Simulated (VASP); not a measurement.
# Ag (Fm-3m) in VASP: further runs

Runs on Ag. Level: r2SCAN. Tasks: single point.

Everything below comes from runs of VASP 6.6.1. Logs are shortened: lines on timing, memory, paths and dates and some standing lists are left out, and cuts for length are marked.

**1. The cell of the first run**

It takes space group Fm-3m (No. 225, cubic). The conventional cell has a = 4.027 Å, b = 4.027 Å, c = 4.027 Å, α = 90.00°, β = 90.00°, γ = 90.00°. Within 3.8 Å of Ag (site symmetry m-3m) lie 12 Ag at 2.85 Å.

**2. Single point, r2SCAN**

Contents of POSCAR:

```
Ag
1.0
    0.0000000000      2.0136085800      2.0136085800
    2.0136085800      0.0000000000      2.0136085800
    2.0136085800      2.0136085800      0.0000000000
Ag
1
Direct
    0.0000000000      0.0000000000      0.0000000000
```

Contents of INCAR.step1:

```
PREC     = Accurate       # precision mode
ENCUT    = 550            # plane-wave cutoff, eV
ISMEAR   = 1              # smearing method
SIGMA    = 0.005          # smearing width, eV
LREAL    = False          # projectors in reciprocal space
LASPH    = True           # aspherical terms in the spheres
NELM     = 120            # most SCF steps
NBANDS   = 12             # bands
GGA      = PE             # functional
ALGO     = Normal         # electronic algorithm
EDIFF    = 1E-5           # SCF threshold, eV
LWAVE    = True           # write WAVECAR
LCHARG   = False          # write CHGCAR
GGA_COMPAT= False
```

Contents of INCAR.step2:

```
PREC     = Accurate       # precision mode
ENCUT    = 550            # plane-wave cutoff, eV
EDIFF    = 1E-6           # SCF threshold, eV
ISMEAR   = 1              # smearing method
SIGMA    = 0.005          # smearing width, eV
LREAL    = False          # projectors in reciprocal space
LASPH    = True           # aspherical terms in the spheres
NELM     = 120            # most SCF steps
ALGO     = Normal         # electronic algorithm
ISIF     = 2              # what is computed and relaxed
LWAVE    = False          # write WAVECAR
LCHARG   = False          # write CHGCAR
METAGGA  = R2SCAN         # meta-GGA
LMIXTAU  = True         
NBANDS   = 12             # bands
ISTART   = 1            
GGA_COMPAT= False
```

Contents of KPOINTS:

```
regular mesh
0
Gamma
  8 8 8
```

Potentials or basis: VASP PAW PBE potentials, release 64 (Ag).

Started as:

```bash
> cat potpaw_PBE.64/Ag/POTCAR > POTCAR
> cp INCAR.step1 INCAR
> mpirun -np 1 vasp_std > vasp.out
> cp INCAR.step2 INCAR
> mpirun -np 1 vasp_std > vasp.out
```

OUTCAR:

```text
PREC = Accurate
   ENCUT = 550
   EDIFF = 1E-6
   ISMEAR = 1
   LREAL = False
   LASPH = True
   NELM = 120
   ISIF = 2
   METAGGA = R2SCAN
   ISTART = 1

 ion  position               nearest neighbor table
   1  0.000  0.000  0.000-

  LATTYP: Found a face centered cubic cell.
 ALAT       =     4.0272171600

  Lattice vectors:

 A1 = (   0.0000000000,   2.0136085800,   2.0136085800)
 A2 = (   2.0136085800,   0.0000000000,   2.0136085800)
 A3 = (   2.0136085800,   2.0136085800,   0.0000000000)

Analysis of symmetry for initial positions (statically):
=====================================================================
 Subroutine PRICEL returns:
 Original cell was already a primitive cell.

 Routine SETGRP: Setting up the symmetry group for a
 face centered cubic supercell.

 Subroutine GETGRP returns: Found 48 space group operations
 (whereof 48 operations were pure point group operations)
 out of a pool of 48 trial point group operations.

The static configuration has the point symmetry O_h .

Analysis of symmetry for dynamics (positions and initial velocities):
=====================================================================
 Subroutine PRICEL returns:
 Original cell was already a primitive cell.

 Routine SETGRP: Setting up the symmetry group for a
 face centered cubic supercell.

 Subroutine GETGRP returns: Found 48 space group operations
 (whereof 48 operations were pure point group operations)
 out of a pool of 48 trial point group operations.

The dynamic configuration has the point symmetry O_h .

 Subroutine INISYM returns: Found 48 space group operations
 (whereof 48 operations are pure point group operations),
 and found     1 'primitive' translations

----------------------------------------------------------------------------------------

                                     Primitive cell

  volume of cell :      16.3288

  direct lattice vectors                    reciprocal lattice vectors
     0.000000000  2.013608580  2.013608580    -0.248310424  0.248310424  0.248310424
     2.013608580  0.000000000  2.013608580     0.248310424 -0.248310424  0.248310424
     2.013608580  2.013608580  0.000000000     0.248310424  0.248310424 -0.248310424

  length of vectors
     2.847672563  2.847672563  2.847672563     0.430086270  0.430086270  0.430086270

  position of ions in fractional coordinates (direct lattice)
     0.000000000  0.000000000  0.000000000

  ion indices of the primitive-cell ions
   primitive index   ion index
                 1           1

----------------------------------------------------------------------------------------

 KPOINTS: regular mesh

Automatic generation of k-mesh.
 Grid dimensions read from file:
 generate k-points for:    8    8    8

 Generating k-lattice:

  Cartesian coordinates                     Fractional coordinates (reciprocal lattice)
    -0.031038803  0.031038803  0.031038803     0.125000000  0.000000000  0.000000000
     0.031038803 -0.031038803  0.031038803     0.000000000  0.125000000  0.000000000
     0.031038803  0.031038803 -0.031038803     0.000000000  0.000000000  0.125000000

  Length of vectors
     0.053760784  0.053760784  0.053760784

  Shift w.r.t. Gamma in fractional coordinates (k-lattice)
     0.000000000  0.000000000  0.000000000

 Subroutine IBZKPT returns following result:
 ===========================================

 Found     29 irreducible k-points:

 Following reciprocal coordinates:
            Coordinates               Weight
  0.000000  0.000000  0.000000      1.000000
  0.125000  0.000000  0.000000      8.000000
  0.250000  0.000000  0.000000      8.000000
  0.375000  0.000000  0.000000      8.000000
  0.500000  0.000000  0.000000      4.000000
  0.125000  0.125000  0.000000      6.000000
[... 16 lines left out ...]
  0.500000  0.250000  0.125000     48.000000
 -0.375000  0.250000  0.125000     24.000000
 [... further k-points ...]
   k-points           NKPTS =     29   k-points in BZ     NKDIM =     29   number of bands    NBANDS=     12
   number of dos      NEDOS =    301   number of ions     NIONS =      1
   total plane-waves  NPLWV =  13824
   dimension x,y,z NGX =    24 NGY =   24 NGZ =   24
   dimension x,y,z NGXF=    48 NGYF=   48 NGZF=   48
   ions per type =               1
   NGX,Y,Z   is equivalent  to a cutoff of  14.01, 14.01, 14.01 a.u.
   NGXF,Y,Z  is equivalent  to a cutoff of  28.02, 28.02, 28.02 a.u.
 SYSTEM =  unknown system
   PREC   = accura    normal or accurate (medium, high low for compatibility)
   ISTART =      1    job   : 0-new  1-cont  2-samecut
   ICHARG =      0    charge: 1-file 2-atom 10-const
   ISPIN  =      1    spin polarized calculation?
   LNONCOLLINEAR =      F non collinear calculations
   LSORBIT =      F    spin-orbit coupling
   LASPH  =      T    aspherical Exc in radial PAW
   ENCUT  =  550.0 eV  40.42 Ry    6.36 a.u.   5.45  5.45  5.45*2*pi/ulx,y,z
   NELM   =    120;   NELMIN=  2; NELMDL=  0     # of ELM steps
   EDIFF  = 0.1E-05   stopping-criterion for ELM
   LREAL  =      F    real-space projection
   EDIFFG = 0.1E-04   stopping-criterion for IOM
   NSW    =      0    number of steps for IOM
   IBRION =     -1    ionic relax: 0-MD 1-quasi-New 2-CG
   NFREE  =      0    steps in history (QN), initial steepest desc. (CG)
   ISIF   =      2    stress and relaxation
   ISYM   =      2    0-nonsym 1-usesym 2-fastsym
   POTIM  = 0.5000    time-step for ionic-motion
   TEBEG  =    0.0;   TEEND  =   0.0 temperature during run
   PSTRESS=    0.0 pullay stress
   NELECT =      11.0000    total number of electrons
   NUPDOWN=      -1.0000    fix difference up-down
   EMIN   =  10.00;   EMAX   =-10.00  energy-range for DOS
   EFERMI =   0.00;   METHOD = LEGACY
   ISMEAR =     1;   SIGMA  =   0.01  broadening in eV -4-tet -1-fermi 0-gaus
   EFERMI_NEDOS =   21; number of points for ismear=-14 and -15
   IALGO  =     38    algorithm
   IMIX   =      4    mixing-type and parameters
     AMIX     =   0.40;   BMIX     =  1.00
     AMIX_MAG =   1.60;   BMIX_MAG =  1.00
  volume/ion in A,a.u.               =      16.33       110.19
  Fermi-wavevector in a.u.,A,eV,Ry     =   1.435117  2.711978 28.022030  2.059561
  Thomas-Fermi vector in A             =   2.554451
   LORBIT       =      0    0 simple, 1 ext, 2 COOP (PROOUT), +10 PAW based schemes
   METAGGA = R2SCAN    functional components
   LHFCALC =     F    Hartree Fock is set to
   AEXX    =    0.0000 exact exchange contribution
   IVDW    =     0    specifies the selected vdW correction
   LEPSILON=     F    determine dielectric tensor
   LRPA    =     F    only Hartree local field effects (RPA)
 non-spin polarized calculation
 Methfessel and Paxton  Order N= 1 SIGMA  =   0.01
  energy-cutoff  :      550.00
  volume of cell :       16.33
 maximum number of plane-waves:       531
 NGX is ok and might be reduce to    24

 number of electron      11.0000002 magnetization

 Free energy of the ion-electron system (eV)
  ---------------------------------------------------
  ext. energy  EPLUGINS =         0.00000000
  ---------------------------------------------------
  free energy    TOTEN  =       -21.30147196 eV

  energy without entropy =      -21.30141321  energy(sigma->0) =      -21.30145237

 E-fermi :   8.7739     XC(G=0): -13.2693

 val. band max:        8.7715121242   @ k =   0.5000   0.2500   0.1250
 cond. band min:       9.3024695765   @ k =   0.5000   0.3750   0.1250
 fundamental gap:      0.5309574524
 Fermi energy:         8.7738706763

 k-point     1 :       0.0000    0.0000    0.0000
  band No.  band energies     occupation
      1       0.7502      2.00000
      2       3.7466      2.00000
      3       3.7466      2.00000
      4       3.7466      2.00000
      5       4.8775      2.00000
      6       4.8775      2.00000
      7      25.8081      0.00000
      8      29.8036      0.00000
      9      29.8036      0.00000
     10      29.8036      0.00000
     11      34.8578      0.00000
     12      36.2321      0.00000

 k-point     2 :       0.1250    0.0000    0.0000
  band No.  band energies     occupation
      1       1.2521      2.00000
      2       3.6514      2.00000
      3       3.8763      2.00000
      4       3.8763      2.00000
      5       4.8392      2.00000
      6       4.8392      2.00000
      7      25.4523      0.00000
      8      27.1299      0.00000
      9      30.0277      0.00000
     10      30.0277      0.00000
     11      33.9723      0.00000
     12      35.4862      0.00000

 k-point     3 :       0.2500    0.0000    0.0000
  band No.  band energies     occupation
      1       2.1450      2.00000
      2       3.9636      2.00000
      3       3.9636      2.00000
      4       4.0759      2.00000
      5       5.0159      2.00000
      6       5.0160      2.00000
      7      20.9522      0.00000
      8      26.4898      0.00000
      9      30.0272      0.00000
     10      30.0272      0.00000
     11      33.3245      0.00000
     12      33.7465      0.00000
[... 286 lines left out ...]
 k-point    23 :       0.5000    0.2500    0.1250
  band No.  band energies     occupation
      1       2.8060      2.00000
      2       3.4036      2.00000
      3       3.8067      2.00000
      4       4.6024      2.00000
      5       5.4427      2.00000
      6       8.7715      1.70833
      7      16.9707      0.00000
      8      21.6363      0.00000
      9      24.0626      0.00000
     10      29.3266      0.00000
     11      32.9809      0.00000
     12      36.6911      0.00000

 k-point    24 :      -0.3750    0.2500    0.1250
  band No.  band energies     occupation
      1       2.7439      2.00000
      2       3.2436      2.00000
      3       4.2327      2.00000
      4       4.4012      2.00000
      5       5.6768      2.00000
      6      11.4862      0.00000
      7      13.3739      0.00000
      8      22.3693      0.00000
      9      22.4115      0.00000
     10      28.6709      0.00000
     11      33.7015      0.00000
     12      37.9613      0.00000

 [... further k-points ...]

------------------------ aborting loop because EDIFF is reached ----------------------------------------

  FORCE on cell =-STRESS in cart. coord.  units (eV):
  Direction    XX          YY          ZZ          XY          YZ          ZX
  --------------------------------------------------------------------------------------
  -------------------------------------------------------------------------------------
  Total        0.7936229      0.7936229      0.7936229      0.0000000      0.0000000     -0.0000000
  in kB       77.8698985     77.8698985     77.8698985      0.0000000      0.0000000     -0.0000000
  external PRESSURE =      77.8698985 kB  Pullay stress =       0.0000000 kB

 VOLUME and BASIS-vectors are now :
 -----------------------------------------------------------------------------
  energy-cutoff  :      550.00
  volume of cell :       16.33
      direct lattice vectors                 reciprocal lattice vectors
     0.000000000  2.013608580  2.013608580    -0.248310424  0.248310424  0.248310424
     2.013608580  0.000000000  2.013608580     0.248310424 -0.248310424  0.248310424
     2.013608580  2.013608580  0.000000000     0.248310424  0.248310424 -0.248310424

 POSITION                                       TOTAL-FORCE (eV/Angst)
 -----------------------------------------------------------------------------------
      0.00000      0.00000      0.00000         0.000000     -0.000000      0.000000
 -----------------------------------------------------------------------------------
    total drift:                               -0.000000      0.000000     -0.000000

  FREE ENERGIE OF THE ION-ELECTRON SYSTEM (eV)
  ---------------------------------------------------
  free  energy   TOTEN  =       -21.3014719566 eV

  energy  without entropy=      -21.3014132107  energy(sigma->0) =      -21.30145237
```

It took 19 s on 1 thread of Intel Xeon 8481C, shared host; peak memory 0.15 GiB.

What came out:

| Item | Value |
| --- | --- |
| Free energy | -21.3015 eV |
| Pressure | 7.8 GPa |
| Band gap on the k mesh | zero (an odd number of electrons rules out a gap without spin polarisation) |

Caveat: the cell stands under pressure; the PAW data sets were made with another functional, which shifts forces and pressure a little.

**3. Single point, r2SCAN**

POSCAR is that of step 2.

Contents of INCAR.step1:

```
SYSTEM = Ag
PREC = Accurate ; ENCUT = 550
ISMEAR = -1 ; SIGMA = 0.1
LREAL = .FALSE. ; LASPH = .TRUE.
NELM = 120 ; NBANDS = 12
GGA = PE ; ALGO = Normal
EDIFF = 1E-5 ; LWAVE = .TRUE.
LCHARG = .FALSE. ; GGA_COMPAT = .FALSE.
```

Contents of INCAR.step2:

```
SYSTEM = Ag
PREC = Accurate ; ENCUT = 550
EDIFF = 1E-6 ; ISMEAR = -1
SIGMA = 0.1 ; LREAL = .FALSE.
LASPH = .TRUE. ; NELM = 120
ALGO = Normal ; ISIF = 2
LWAVE = .FALSE. ; LCHARG = .FALSE.
METAGGA = R2SCAN ; LMIXTAU = .TRUE.
NBANDS = 12 ; ISTART = 1
GGA_COMPAT = .FALSE.
```

Contents of KPOINTS:

```
Automatic mesh
0
G
  8 8 8
  0 0 0
```

Potentials or basis: VASP PAW PBE potentials, release 64 (Ag).

Started as:

```bash
> cat potpaw_PBE.64/Ag/POTCAR > POTCAR
> cp INCAR.step1 INCAR
> mpirun -np 1 vasp_std > vasp.out
> cp INCAR.step2 INCAR
> mpirun -np 1 vasp_std > vasp.out
```

Run time: 9 s. Hardware: 1 thread of Intel Xeon 8481C, shared host; peak memory 0.15 GiB.

The run converged. Its results:

| Item | Value |
| --- | --- |
| Free energy | -21.3098 eV |
| Pressure | 7.8 GPa |
| Band gap on the k mesh | zero (an odd number of electrons rules out a gap without spin polarisation) |

Levels at points of the mesh, in eV from the Fermi level:
| k point | band 4 | band 5 | band 6 | band 7 | band 8 | band 9 |
| --- | --- | --- | --- | --- | --- | --- |
| (0.00, 0.00, 0.00) | -5.20 | -4.06 | -4.06 | 16.87 | 20.86 | 20.86 |
| (0.50, 0.00, 0.00) | -3.18 | -3.18 | -0.35 | 4.08 | 16.10 | 19.20 |
| (0.50, 0.50, 0.00) | -2.95 | -2.95 | 1.80 | 7.44 | 11.49 | 11.49 |

Caveat: the cell stands under pressure; the PAW data sets were made with another functional, which shifts forces and pressure a little.

The gap in the log of VASP goes by the Fermi energy; the results here count the filled bands.